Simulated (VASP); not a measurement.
# GdO (Pm-3m) in VASP: single point with PBE+U

Aim: the single point of GdO with PBE+U.

Everything below comes from runs of VASP 6.6.1. Logs are shortened: lines on timing, memory, paths and dates and some standing lists are left out, and cuts for length are marked.

## Step 1: The cell of the first run

It takes space group Pm-3m (No. 221, cubic). Conventional cell: a = 3.033 Å, b = 3.033 Å, c = 3.033 Å, α = 90.00°, β = 90.00°, γ = 90.00°. Within 3.5 Å of Gd (site symmetry m-3m) lie 8 O at 2.63 Å and 6 Gd at 3.03 Å. Within 3.5 Å of O (site symmetry m-3m) lie 8 Gd at 2.63 Å and 6 O at 3.03 Å.

## Step 2: Single point, PBE+U

Input file INCAR:

```
PREC     = Accurate       # precision mode
ENCUT    = 520            # plane-wave cutoff, eV
EDIFF    = 1E-6           # SCF threshold, eV
ISMEAR   = 0              # smearing method
SIGMA    = 0.05           # smearing width, eV
LREAL    = False          # projectors in reciprocal space
LASPH    = True           # aspherical terms in the spheres
NELM     = 150            # most SCF steps
ALGO     = Normal         # electronic algorithm
ISIF     = 2              # what is computed and relaxed
LWAVE    = False          # write WAVECAR
LCHARG   = False          # write CHGCAR
LMAXMIX  = 6              # l up to which the mixer works
LDAU     = True           # DFT+U
LDAUTYPE = 2            
LDAUL    = 3 -1           # shell
LDAUU    = 6 0            # U, eV
LDAUJ    = 0 0          
LDAUPRINT= 1            
GGA      = PE             # functional
NBANDS   = 19             # bands
```

Input file KPOINTS:

```
Automatic mesh
0
Gamma
  10 10 10
```

Input file POSCAR:

```
GdO
1.0
    3.0325203067      0.0000000000      0.0000000000
    0.0000000000      3.0325203067      0.0000000000
    0.0000000000      0.0000000000      3.0325203067
Gd O
1 1
Direct
    0.0000000000      0.0000000000      0.0000000000
    0.5000000000      0.5000000000      0.5000000000
```

Potentials or basis: VASP PAW PBE potentials, release 64 (Gd, O).

Started as:

```sh
cat potpaw_PBE.64/Gd/POTCAR potpaw_PBE.64/O/POTCAR > POTCAR
mpirun -np 1 vasp_std > vasp.out
```

OUTCAR:

```text
PREC = Accurate
   ENCUT = 520
   EDIFF = 1E-6
   ISMEAR = 0
   LREAL = False
   LASPH = True
   NELM = 150
   ISIF = 2
   GGA = PE

 ion  position               nearest neighbor table
   1  0.000  0.000  0.000-   2 2.63   2 2.63   2 2.63   2 2.63   2 2.63   2 2.63   2 2.63   2 2.63

   2  0.500  0.500  0.500-   1 2.63   1 2.63   1 2.63   1 2.63   1 2.63   1 2.63   1 2.63   1 2.63

  LATTYP: Found a simple cubic cell.
 ALAT       =     3.0325203067

  Lattice vectors:

 A1 = (   3.0325203067,   0.0000000000,   0.0000000000)
 A2 = (   0.0000000000,   3.0325203067,   0.0000000000)
 A3 = (   0.0000000000,   0.0000000000,   3.0325203067)

Analysis of symmetry for initial positions (statically):
=====================================================================
 Subroutine PRICEL returns:
 Original cell was already a primitive cell.

 Routine SETGRP: Setting up the symmetry group for a
 simple cubic supercell.

 Subroutine GETGRP returns: Found 48 space group operations
 (whereof 48 operations were pure point group operations)
 out of a pool of 48 trial point group operations.

The static configuration has the point symmetry O_h .

Analysis of symmetry for dynamics (positions and initial velocities):
=====================================================================
 Subroutine PRICEL returns:
 Original cell was already a primitive cell.

 Routine SETGRP: Setting up the symmetry group for a
 simple cubic supercell.

 Subroutine GETGRP returns: Found 48 space group operations
 (whereof 48 operations were pure point group operations)
 out of a pool of 48 trial point group operations.

The dynamic configuration has the point symmetry O_h .

 Subroutine INISYM returns: Found 48 space group operations
 (whereof 48 operations are pure point group operations),
 and found     1 'primitive' translations

----------------------------------------------------------------------------------------

                                     Primitive cell

  volume of cell :      27.8876

  direct lattice vectors                    reciprocal lattice vectors
     3.032520307  0.000000000  0.000000000     0.329758715  0.000000000  0.000000000
     0.000000000  3.032520307  0.000000000     0.000000000  0.329758715  0.000000000
     0.000000000  0.000000000  3.032520307     0.000000000  0.000000000  0.329758715

  length of vectors
     3.032520307  3.032520307  3.032520307     0.329758715  0.329758715  0.329758715

  position of ions in fractional coordinates (direct lattice)
     0.000000000  0.000000000  0.000000000
     0.500000000  0.500000000  0.500000000

  ion indices of the primitive-cell ions
   primitive index   ion index
                 1           1
                 2           2

----------------------------------------------------------------------------------------

 KPOINTS: Automatic mesh

Automatic generation of k-mesh.
 Grid dimensions read from file:
 generate k-points for:   10   10   10
[... 81 lines left out ...]
   IALGO  =     38    algorithm
   IMIX   =      4    mixing-type and parameters
     AMIX     =   0.40;   BMIX     =  1.00
     AMIX_MAG =   1.60;   BMIX_MAG =  1.00
  volume/ion in A,a.u.               =      13.94        94.10
  Fermi-wavevector in a.u.,A,eV,Ry     =   1.557190  2.942662 32.991949  2.424840
  Thomas-Fermi vector in A             =   2.660876
   LORBIT       =      0    0 simple, 1 ext, 2 COOP (PROOUT), +10 PAW based schemes
 LDA+U is selected, type is set to LDAUTYPE =  2
   angular momentum for each species LDAUL =     3   -1
   U (eV)           for each species LDAUU =   6.0  0.0
   J (eV)           for each species LDAUJ =   0.0  0.0
   GGA     = PE    functional components
   LHFCALC =     F    Hartree Fock is set to
   AEXX    =    0.0000 exact exchange contribution
   IVDW    =     0    specifies the selected vdW correction
   LEPSILON=     F    determine dielectric tensor
   LRPA    =     F    only Hartree local field effects (RPA)
 non-spin polarized calculation
 Gauss-broadening in eV      SIGMA  =   0.05
  energy-cutoff  :      520.00
  volume of cell :       27.89
 maximum number of plane-waves:       772
 NGX is ok and might be reduce to    24
   NGX = 11   NGY = 11   NGZ = 11

atom =   1  type =  1  l = 3

 onsite density matrix

spin component  1

  0.7041  0.0000  0.3529 -0.0000 -0.0000 -0.0000  0.0000
  0.0000  0.0150 -0.0000  0.0000  0.0000  0.0000 -0.0000
  0.3529 -0.0000  0.5219  0.0000  0.0000 -0.0000  0.0000
 -0.0000  0.0000  0.0000  0.9775 -0.0000 -0.0000  0.0000
 -0.0000  0.0000  0.0000 -0.0000  0.5219 -0.0000 -0.3529
 -0.0000  0.0000 -0.0000 -0.0000 -0.0000  0.2486  0.0000
  0.0000 -0.0000  0.0000  0.0000 -0.3529  0.0000  0.7041

spin component  2

  0.7041  0.0000  0.3529 -0.0000 -0.0000 -0.0000  0.0000
  0.0000  0.0150 -0.0000  0.0000  0.0000  0.0000 -0.0000
  0.3529 -0.0000  0.5219  0.0000  0.0000 -0.0000  0.0000
 -0.0000  0.0000  0.0000  0.9775 -0.0000 -0.0000  0.0000
 -0.0000  0.0000  0.0000 -0.0000  0.5219 -0.0000 -0.3529
 -0.0000  0.0000 -0.0000 -0.0000 -0.0000  0.2486  0.0000
  0.0000 -0.0000  0.0000  0.0000 -0.3529  0.0000  0.7041

 occupancies and eigenvectors

  o =  0.0150  v =  0.0000  0.0000  0.0000  0.0000  0.0000  0.0000  0.0000  0.0000 -1.0000 -0.0000 -0.0000  0.0000 -0.0000  0.0000      0.0000  0.0000  0.0000  0.0000  0.0000  0.0000  0.0000  0.0000  0.0000  0.0000  0.0000  0.0000  0.0000  0.0000
  o =  0.0150  v =  0.0000 -1.0000  0.0000  0.0000 -0.0000 -0.0000 -0.0000  0.0000  0.0000  0.0000  0.0000  0.0000  0.0000  0.0000      0.0000  0.0000  0.0000  0.0000  0.0000  0.0000  0.0000  0.0000  0.0000  0.0000  0.0000  0.0000  0.0000  0.0000
  o =  0.2486  v =  0.0000  0.0000  0.0000  0.0000  0.0000  0.0000  0.0000  0.0000  0.0000  0.0000 -0.0000 -0.0482 -0.9981 -0.0373      0.0000  0.0000  0.0000  0.0000  0.0000  0.0000  0.0000  0.0000  0.0000  0.0000  0.0000  0.0000  0.0000  0.0000
  o =  0.2486  v =  0.0000 -0.0000 -0.0000 -0.0000  0.0042 -1.0000  0.0032  0.0000  0.0000  0.0000  0.0000  0.0000  0.0000  0.0000      0.0000  0.0000  0.0000  0.0000  0.0000  0.0000  0.0000  0.0000  0.0000  0.0000  0.0000  0.0000  0.0000  0.0000
  o =  0.2486  v =  0.0000  0.0000  0.0000  0.0000  0.0000  0.0000  0.0000  0.0000  0.0000 -0.0000  0.0000  0.7891 -0.0609  0.6112      0.0000  0.0000  0.0000  0.0000  0.0000  0.0000  0.0000  0.0000  0.0000  0.0000  0.0000  0.0000  0.0000  0.0000
  o =  0.2486  v =  0.0000 -0.0000 -0.0000  0.0000  0.7906  0.0053  0.6124  0.0000  0.0000  0.0000  0.0000  0.0000  0.0000  0.0000      0.0000  0.0000  0.0000  0.0000  0.0000  0.0000  0.0000  0.0000  0.0000  0.0000  0.0000  0.0000  0.0000  0.0000
  o =  0.2486  v = -0.6124  0.0000  0.7906 -0.0000 -0.0000 -0.0000  0.0000  0.0000  0.0000  0.0000  0.0000  0.0000  0.0000  0.0000      0.0000  0.0000  0.0000  0.0000  0.0000  0.0000  0.0000  0.0000  0.0000  0.0000  0.0000  0.0000  0.0000  0.0000
  o =  0.2486  v =  0.0000  0.0000  0.0000  0.0000  0.0000  0.0000  0.0000 -0.6124  0.0000  0.7906 -0.0000 -0.0000 -0.0000  0.0000      0.0000  0.0000  0.0000  0.0000  0.0000  0.0000  0.0000  0.0000  0.0000  0.0000  0.0000  0.0000  0.0000  0.0000
  o =  0.9775  v =  0.0000  0.0000  0.0000  0.0000  0.0000  0.0000  0.0000  0.0000  0.0000  0.0000 -0.0020  0.6124 -0.0000 -0.7906      0.0000  0.0000  0.0000  0.0000  0.0000  0.0000  0.0000  0.0000  0.0000  0.0000  0.0000  0.0000  0.0000  0.0000
  o =  0.9775  v =  0.0000  0.0000  0.0000  0.0146  0.6123 -0.0000 -0.7905  0.0000  0.0000  0.0000  0.0000  0.0000  0.0000  0.0000      0.0000  0.0000  0.0000  0.0000  0.0000  0.0000  0.0000  0.0000  0.0000  0.0000  0.0000  0.0000  0.0000  0.0000
  o =  0.9775  v =  0.0000  0.0000  0.0000  0.0000  0.0000  0.0000  0.0000 -0.7906  0.0000 -0.6124  0.0000  0.0000  0.0000 -0.0000      0.0000  0.0000  0.0000  0.0000  0.0000  0.0000  0.0000  0.0000  0.0000  0.0000  0.0000  0.0000  0.0000  0.0000
  o =  0.9775  v = -0.7906  0.0000 -0.6124  0.0000  0.0000  0.0000 -0.0000  0.0000  0.0000  0.0000  0.0000  0.0000  0.0000  0.0000      0.0000  0.0000  0.0000  0.0000  0.0000  0.0000  0.0000  0.0000  0.0000  0.0000  0.0000  0.0000  0.0000  0.0000
  o =  0.9775  v =  0.0000  0.0000  0.0000  0.9999 -0.0089 -0.0000  0.0115  0.0000  0.0000  0.0000  0.0000  0.0000  0.0000  0.0000      0.0000  0.0000  0.0000  0.0000  0.0000  0.0000  0.0000  0.0000  0.0000  0.0000  0.0000  0.0000  0.0000  0.0000
  o =  0.9775  v =  0.0000  0.0000  0.0000  0.0000  0.0000  0.0000  0.0000  0.0000 -0.0000 -0.0000  1.0000  0.0012 -0.0000 -0.0016      0.0000  0.0000  0.0000  0.0000  0.0000  0.0000  0.0000  0.0000  0.0000  0.0000  0.0000  0.0000  0.0000  0.0000

 number of electron      23.9999977 magnetization

 Free energy of the ion-electron system (eV)
  ---------------------------------------------------
  ext. energy  EPLUGINS =         0.00000000
  ---------------------------------------------------
  free energy    TOTEN  =        -8.35530202 eV

  energy without entropy =       -8.33727503  energy(sigma->0) =       -8.34628852

 E-fermi :   6.4699     XC(G=0): -12.1560

 val. band max:        6.4689152395   @ k =   0.2000   0.1000   0.0000
 cond. band min:       6.4752645431   @ k =   0.5000   0.4000   0.0000
 fundamental gap:      0.0063493035
 Fermi energy:         6.4698842010

 k-point     1 :       0.0000    0.0000    0.0000
  band No.  band energies     occupation
      1     -37.2408      2.00000
      2     -14.4095      2.00000
      3     -14.4095      2.00000
      4     -14.4095      2.00000
      5     -13.3737      2.00000
      6       1.8996      2.00000
[... 505 lines left out ...]
      6       0.2635      2.00000
[... 11 lines left out ...]
     18      10.2633      0.00000
     19      12.0572      0.00000

 [... further k-points ...]

------------------------ aborting loop because EDIFF is reached ----------------------------------------

  FORCE on cell =-STRESS in cart. coord.  units (eV):
  Direction    XX          YY          ZZ          XY          YZ          ZX
  --------------------------------------------------------------------------------------
  -------------------------------------------------------------------------------------
  Total       -0.5816711     -0.5816711     -0.5816711     -0.0000000     -0.0000000      0.0000000
  in kB      -33.4177268    -33.4177268    -33.4177268     -0.0000000     -0.0000000      0.0000000
  external PRESSURE =     -33.4177268 kB  Pullay stress =       0.0000000 kB

 VOLUME and BASIS-vectors are now :
 -----------------------------------------------------------------------------
  energy-cutoff  :      520.00
  volume of cell :       27.89
      direct lattice vectors                 reciprocal lattice vectors
     3.032520307  0.000000000  0.000000000     0.329758715  0.000000000  0.000000000
     0.000000000  3.032520307  0.000000000     0.000000000  0.329758715  0.000000000
     0.000000000  0.000000000  3.032520307     0.000000000  0.000000000  0.329758715

 POSITION                                       TOTAL-FORCE (eV/Angst)
 -----------------------------------------------------------------------------------
      0.00000      0.00000      0.00000         0.000000      0.000000      0.000000
      1.51626      1.51626      1.51626         0.000000      0.000000      0.000000
 -----------------------------------------------------------------------------------
    total drift:                                0.000000      0.000000     -0.000000

  FREE ENERGIE OF THE ION-ELECTRON SYSTEM (eV)
  ---------------------------------------------------
  free  energy   TOTEN  =        -8.3553020171 eV

  energy  without entropy=       -8.3372750302  energy(sigma->0) =       -8.34628852
```

It took 31 s on 1 thread of Intel Xeon Platinum 8375C at 2.90GHz (Ice Lake), shared host; peak memory 0.17 GiB.

Results:

```
Free energy            : -8.3553 eV
Pressure               : -3.3 GPa
Band gap on the k mesh : zero (bands 12 and 13 overlap by 1.86 eV)
```

Levels at points of the mesh, in eV from the Fermi level:
| k point | band 8 | band 9 | band 10 | band 11 | band 12 | band 13 | band 14 | band 15 | band 16 | band 17 |
| --- | --- | --- | --- | --- | --- | --- | --- | --- | --- | --- |
| (0.00, 0.00, 0.00) | -4.57 | -2.99 | -2.99 | -2.99 | -1.64 | -1.64 | -0.05 | -0.05 | -0.05 | 0.75 |
| (0.50, 0.00, 0.00) | -4.71 | -3.95 | -3.60 | -3.60 | -0.43 | -0.35 | 0.11 | 0.11 | 0.67 | 3.63 |
| (0.50, 0.50, 0.00) | -4.07 | -3.77 | -3.77 | -3.50 | -0.09 | 0.12 | 0.12 | 0.27 | 0.51 | 0.92 |
| (0.50, 0.50, 0.50) | -7.26 | -3.81 | -3.81 | -3.81 | 0.23 | 0.23 | 0.23 | 0.65 | 4.61 | 4.61 |

Eigenvalues of the final occupation matrices:
```csv
site,spin,trace,eigenvalues
site 1 f,1,3.69,0.02 0.25 0.25 0.25 0.98 0.98 0.98
site 1 f,2,3.69,0.02 0.25 0.25 0.25 0.98 0.98 0.98
```

Caveat: the cell stands under tension; spin-orbit coupling is left out, which moves the levels of the heavy elements; the run has no spin polarisation; U without spin polarisation on a metal has little footing. Spin polarisation is off, so any magnetic state and its effect on volume and gap are missing.
